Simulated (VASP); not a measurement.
# CdO2 (Fm-3m) in VASP: notebook

Runs on CdO2. Level: PBE. Tasks: single point, relaxation of cell and atoms.

All numbers are computed with VASP 6.6.1; they aren't measurements. Logs are shortened: lines on timing, memory, paths and dates and some standing lists are left out, and cuts for length are marked.

### 1 The cell of the first run

It takes space group Fm-3m (No. 225, cubic). Conventional cell: a = 5.361 Å, b = 5.361 Å, c = 5.361 Å, α = 90.00°, β = 90.00°, γ = 90.00°. Within 3.1 Å of Cd (site symmetry m-3m) lie 8 O at 2.32 Å. O (site symmetry -43m) has 4 Cd at 2.32 Å and 6 O at 2.68 Å within 3.1 Å.

### 2 Single point, PBE

Contents of INCAR:

```
PREC = Accurate ; ENCUT = 520
EDIFF = 1E-7 ; ISMEAR = 0
SIGMA = 0.1 ; LREAL = False
LASPH = True ; NELM = 100
ALGO = Normal ; ISIF = 2
LWAVE = False ; LCHARG = False
GGA = PE ; NBANDS = 19
```

Contents of KPOINTS:

```
regular mesh
0
Gamma
  14 14 14
```

Contents of POSCAR:

```
CdO2
1.0
    0.0000000000      2.6804768042      2.6804768042
    2.6804768042      0.0000000000      2.6804768042
    2.6804768042      2.6804768042      0.0000000000
Cd O
1 2
Direct
    0.0000000000      0.0000000000      0.0000000000
    0.2500000000      0.2500000000      0.2500000000
    0.7500000000      0.7500000000      0.7500000000
```

Potentials or basis: VASP PAW PBE potentials, release 64 (Cd, O).

The run is started by

```bash
$ cat potpaw_PBE.64/Cd/POTCAR potpaw_PBE.64/O/POTCAR > POTCAR
$ mpirun -np 1 vasp_std > vasp.out
```

OUTCAR:

```text
PREC = Accurate
   ENCUT = 520
   EDIFF = 1E-7
   ISMEAR = 0
   LREAL = False
   LASPH = True
   NELM = 100
   ISIF = 2
   GGA = PE

 ion  position               nearest neighbor table
   1  0.000  0.000  0.000-   3 2.32   3 2.32   3 2.32   2 2.32   3 2.32   2 2.32   2 2.32   2 2.32

   2  0.250  0.250  0.250-   1 2.32   1 2.32   1 2.32   1 2.32
   3  0.750  0.750  0.750-   1 2.32   1 2.32   1 2.32   1 2.32

  LATTYP: Found a face centered cubic cell.
 ALAT       =     5.3609536084

  Lattice vectors:

 A1 = (   0.0000000000,   2.6804768042,   2.6804768042)
 A2 = (   2.6804768042,   0.0000000000,   2.6804768042)
 A3 = (   2.6804768042,   2.6804768042,   0.0000000000)

Analysis of symmetry for initial positions (statically):
=====================================================================
 Subroutine PRICEL returns:
 Original cell was already a primitive cell.

 Routine SETGRP: Setting up the symmetry group for a
 face centered cubic supercell.

 Subroutine GETGRP returns: Found 48 space group operations
 (whereof 48 operations were pure point group operations)
 out of a pool of 48 trial point group operations.

The static configuration has the point symmetry O_h .

Analysis of symmetry for dynamics (positions and initial velocities):
=====================================================================
 Subroutine PRICEL returns:
 Original cell was already a primitive cell.

 Routine SETGRP: Setting up the symmetry group for a
 face centered cubic supercell.

 Subroutine GETGRP returns: Found 48 space group operations
 (whereof 48 operations were pure point group operations)
 out of a pool of 48 trial point group operations.

The dynamic configuration has the point symmetry O_h .

 Subroutine INISYM returns: Found 48 space group operations
 (whereof 48 operations are pure point group operations),
 and found     1 'primitive' translations

----------------------------------------------------------------------------------------

                                     Primitive cell

  volume of cell :      38.5182

  direct lattice vectors                    reciprocal lattice vectors
     0.000000000  2.680476804  2.680476804    -0.186533978  0.186533978  0.186533978
     2.680476804  0.000000000  2.680476804     0.186533978 -0.186533978  0.186533978
     2.680476804  2.680476804  0.000000000     0.186533978  0.186533978 -0.186533978

  length of vectors
[... 83 lines left out ...]
   NELM   =    100;   NELMIN=  2; NELMDL= -5     # of ELM steps
   EDIFF  = 0.1E-06   stopping-criterion for ELM
   LREAL  =      F    real-space projection
   EDIFFG = 0.1E-05   stopping-criterion for IOM
   NSW    =      0    number of steps for IOM
   IBRION =     -1    ionic relax: 0-MD 1-quasi-New 2-CG
   NFREE  =      0    steps in history (QN), initial steepest desc. (CG)
   ISIF   =      2    stress and relaxation
   ISYM   =      2    0-nonsym 1-usesym 2-fastsym
   POTIM  = 0.5000    time-step for ionic-motion
   TEBEG  =    0.0;   TEEND  =   0.0 temperature during run
   PSTRESS=    0.0 pullay stress
   NELECT =      24.0000    total number of electrons
   NUPDOWN=      -1.0000    fix difference up-down
   EMIN   =  10.00;   EMAX   =-10.00  energy-range for DOS
   EFERMI =   0.00;   METHOD = LEGACY
   ISMEAR =     0;   SIGMA  =   0.10  broadening in eV -4-tet -1-fermi 0-gaus
   EFERMI_NEDOS =   21; number of points for ismear=-14 and -15
   IALGO  =     38    algorithm
   IMIX   =      4    mixing-type and parameters
     AMIX     =   0.40;   BMIX     =  1.00
     AMIX_MAG =   1.60;   BMIX_MAG =  1.00
  volume/ion in A,a.u.               =      12.84        86.64
  Fermi-wavevector in a.u.,A,eV,Ry     =   1.398266  2.642340 26.601408  1.955148
  Thomas-Fermi vector in A             =   2.521441
   LORBIT       =      0    0 simple, 1 ext, 2 COOP (PROOUT), +10 PAW based schemes
   GGA     = PE    functional components
   LHFCALC =     F    Hartree Fock is set to
   AEXX    =    0.0000 exact exchange contribution
   IVDW    =     0    specifies the selected vdW correction
   LEPSILON=     F    determine dielectric tensor
   LRPA    =     F    only Hartree local field effects (RPA)
 non-spin polarized calculation
 Gauss-broadening in eV      SIGMA  =   0.10
  energy-cutoff  :      520.00
  volume of cell :       38.52
 maximum number of plane-waves:      1056
   NGX = 15   NGY = 15   NGZ = 15

 number of electron      24.0000013 magnetization

 Free energy of the ion-electron system (eV)
  ---------------------------------------------------
  ext. energy  EPLUGINS =         0.00000000
  ---------------------------------------------------
  free energy    TOTEN  =       -10.56482571 eV

  energy without entropy =      -10.52937792  energy(sigma->0) =      -10.54710181

 E-fermi :   0.3412     XC(G=0): -10.8203

 val. band max:        0.3384924740   @ k =  -0.2857   0.5000   0.2143
 cond. band min:       0.3426911257   @ k =  -0.2857   0.3571   0.0714
 fundamental gap:      0.0041986517
 Fermi energy:         0.3412165682

 k-point     1 :       0.0000    0.0000    0.0000
  band No.  band energies     occupation
      1     -17.2800      2.00000
      2     -15.0996      2.00000
      3      -6.6122      2.00000
      4      -6.6122      2.00000
      5      -6.6122      2.00000
      6      -5.5190      2.00000
[... 505 lines left out ...]
      6      -5.6829      2.00000
[... 11 lines left out ...]
     18      16.4034      0.00000
     19      18.5948      0.00000

 [... further k-points ...]

------------------------ aborting loop because EDIFF is reached ----------------------------------------

  FORCE on cell =-STRESS in cart. coord.  units (eV):
  Direction    XX          YY          ZZ          XY          YZ          ZX
  --------------------------------------------------------------------------------------
  -------------------------------------------------------------------------------------
  Total        0.3082282      0.3082282      0.3082282      0.0000000      0.0000000      0.0000000
  in kB       12.8208502     12.8208502     12.8208502      0.0000000      0.0000000      0.0000000
  external PRESSURE =      12.8208502 kB  Pullay stress =       0.0000000 kB

 VOLUME and BASIS-vectors are now :
 -----------------------------------------------------------------------------
  energy-cutoff  :      520.00
  volume of cell :       38.52
      direct lattice vectors                 reciprocal lattice vectors
     0.000000000  2.680476804  2.680476804    -0.186533978  0.186533978  0.186533978
     2.680476804  0.000000000  2.680476804     0.186533978 -0.186533978  0.186533978
     2.680476804  2.680476804  0.000000000     0.186533978  0.186533978 -0.186533978

 POSITION                                       TOTAL-FORCE (eV/Angst)
 -----------------------------------------------------------------------------------
      0.00000      0.00000      0.00000         0.000000      0.000000     -0.000000
      1.34024      1.34024      1.34024        -0.000000     -0.000000      0.000000
      4.02072      4.02072      4.02072        -0.000000      0.000000     -0.000000
 -----------------------------------------------------------------------------------
    total drift:                                0.000000      0.000000      0.000000

  FREE ENERGIE OF THE ION-ELECTRON SYSTEM (eV)
  ---------------------------------------------------
  free  energy   TOTEN  =       -10.5648257070 eV

  energy  without entropy=      -10.5293779182  energy(sigma->0) =      -10.54710181
```

Run time: 45 s. Hardware: 1 thread of AMD EPYC 9R45 (Zen 5), shared host; peak memory 0.17 GiB.

Results:

| Property | Result |
| --- | --- |
| Free energy | -10.5648 eV |
| Pressure | 1.3 GPa |
| Band gap on the k mesh | zero (bands 12 and 13 overlap by 0.98 eV) |

Levels at points of the mesh, in eV from the Fermi level:
| k point | band 8 | band 9 | band 10 | band 11 | band 12 | band 13 | band 14 | band 15 | band 16 | band 17 |
| --- | --- | --- | --- | --- | --- | --- | --- | --- | --- | --- |
| (0.00, 0.00, 0.00) | -0.57 | -0.57 | -0.57 | -0.54 | -0.54 | -0.54 | 3.57 | 11.16 | 11.16 | 11.16 |
| (0.50, 0.00, 0.00) | -2.93 | -2.30 | -1.81 | -1.81 | -0.27 | -0.27 | 7.43 | 9.25 | 13.73 | 13.73 |
| (0.50, 0.50, 0.00) | -3.96 | -3.30 | -3.30 | 0.13 | 0.44 | 0.44 | 7.50 | 9.76 | 11.18 | 14.35 |

### 3 Relaxation of cell and atoms, PBE

This run uses another cell than the first one, of 13.03 Å³/atom.

Contents of INCAR:

```
SYSTEM = CdO2
PREC = Accurate
ENCUT = 600
EDIFF = 1E-7
ISMEAR = 0
SIGMA = 0.1
LREAL = .False.
LASPH = .True.
NELM = 100
ALGO = Normal
ISIF = 3
LWAVE = .False.
LCHARG = .False.
GGA = PE
IBRION = 2
NSW = 100
EDIFFG = -0.01
```

Contents of KPOINTS:

```
Automatic mesh
0
Gamma
  14 14 14
  0 0 0
```

Contents of POSCAR:

```
CdO2
1.0
    0.0000000000      2.6936890540      2.6936890540
    2.6936890540      0.0000000000      2.6936890540
    2.6936890540      2.6936890540      0.0000000000
Cd O
1 2
Direct
    0.0000000000      0.0000000000      0.0000000000
    0.2500000000      0.2500000000      0.2500000000
    0.7500000000      0.7500000000      0.7500000000
```

Potentials or basis: VASP PAW PBE potentials, release 64 (Cd, O).

The run is started by

```bash
$ cat potpaw_PBE.64/Cd/POTCAR potpaw_PBE.64/O/POTCAR > POTCAR
$ mpirun -np 1 vasp_std > vasp.out
```

OUTCAR:

```text
SYSTEM = CdO2
   PREC = Accurate
   ENCUT = 600
   EDIFF = 1E-7
   ISMEAR = 0
   LREAL = .False.
   LASPH = .True.
   NELM = 100
   ISIF = 3
   GGA = PE
   IBRION = 2
   NSW = 100
   EDIFFG = -0.01

 ion  position               nearest neighbor table
   1  0.000  0.000  0.000-   3 2.33   3 2.33   3 2.33   2 2.33   3 2.33   2 2.33   2 2.33   2 2.33

   2  0.250  0.250  0.250-   1 2.33   1 2.33   1 2.33   1 2.33
   3  0.750  0.750  0.750-   1 2.33   1 2.33   1 2.33   1 2.33

  LATTYP: Found a face centered cubic cell.
 ALAT       =     5.3873781080
[... 691 lines left out ...]
     15       9.8822      0.00000
     16      12.6403      0.00000

 [... further k-points ...]
[... 5 lines left out ...]
  --------------------------------------------------------------------------------------
  -------------------------------------------------------------------------------------
  Total        0.0247259      0.0247259      0.0247259     -0.0000000     -0.0000000      0.0000000
  in kB        1.0192129      1.0192129      1.0192129     -0.0000000     -0.0000000      0.0000000
  external PRESSURE =       1.0192129 kB  Pullay stress =       0.0000000 kB

 VOLUME and BASIS-vectors are now :
 -----------------------------------------------------------------------------
  energy-cutoff  :      600.00
  volume of cell :       38.87
      direct lattice vectors                 reciprocal lattice vectors
     0.000000000  2.688577031  2.688577031    -0.185971982  0.185971982  0.185971982
     2.688577031  0.000000000  2.688577031     0.185971982 -0.185971982  0.185971982
     2.688577031  2.688577031  0.000000000     0.185971982  0.185971982 -0.185971982

 POSITION                                       TOTAL-FORCE (eV/Angst)
 -----------------------------------------------------------------------------------
      2.68858      5.37715      2.68858         0.000000      0.000000      0.000000
      1.34429      1.34429      1.34429         0.000000     -0.000000      0.000000
      4.03287      4.03287      4.03287        -0.000000     -0.000000     -0.000000
 -----------------------------------------------------------------------------------
    total drift:                                0.000000     -0.000000      0.000000

  FREE ENERGIE OF THE ION-ELECTRON SYSTEM (eV)
  ---------------------------------------------------
  free  energy   TOTEN  =       -10.5692117763 eV

  energy  without entropy=      -10.5336396017  energy(sigma->0) =      -10.55142569

 reached required accuracy - stopping structural energy minimisation
```

CONTCAR:

```text
CdO2
   1.00000000000000
     0.0000000000000000    2.6885770314693787    2.6885770314693787
     2.6885770314693787    0.0000000000000000    2.6885770314693787
     2.6885770314693787    2.6885770314693787    0.0000000000000000
  Cd              O
     1     2
Direct
     1.0000000000000000    0.0000000000000000    1.0000000000000000
     0.2500000000000000    0.2500000000000000    0.2500000000000000
     0.7500000000000000    0.7500000000000000    0.7500000000000000

  0.00000000E+00  0.00000000E+00  0.00000000E+00
  0.00000000E+00  0.00000000E+00  0.00000000E+00
  0.00000000E+00  0.00000000E+00  0.00000000E+00
```

Run time: 76 s. Hardware: 1 thread of AMD EPYC 9R45 (Zen 5), shared host; peak memory 0.2 GiB.

What came out:

```yaml
Free_energy: -10.5692 eV
Relaxed_volume: 12.96 Å³/atom
Relaxed_cell: a = 3.802 Å, b = 3.802 Å, c = 3.802 Å, α = 60.00°, β = 60.00°, γ = 60.00°
Space_group_after_relaxing_to_0.1_Å: Fm-3m (No. 225)
Energy_gained_by_relaxing: 0.1 meV/atom
Ionic_steps: 2
Pressure_after_relaxing: 0.1 GPa
Band_gap_on_the_k_mesh: zero (bands 12 and 13 overlap by 0.98 eV)
```

The path:
```
step  energy change (eV)  largest force (eV/Å)  pressure (GPa)  volume (Å³)
   1              0.0000                0.0000           -0.48        39.09
   2             -0.0003                0.0000            0.10        38.87
```

Final structure:
```yaml
crystal:
  lattice:
    - [0.00000, 2.68858, 2.68858]
    - [2.68858, 0.00000, 2.68858]
    - [2.68858, 2.68858, 0.00000]
  atoms:
    - { symbol: Cd, position: [0.00000, 0.00000, 0.00000] }
    - { symbol: O, position: [0.25000, 0.25000, 0.25000] }
    - { symbol: O, position: [0.75000, 0.75000, 0.75000] }
```
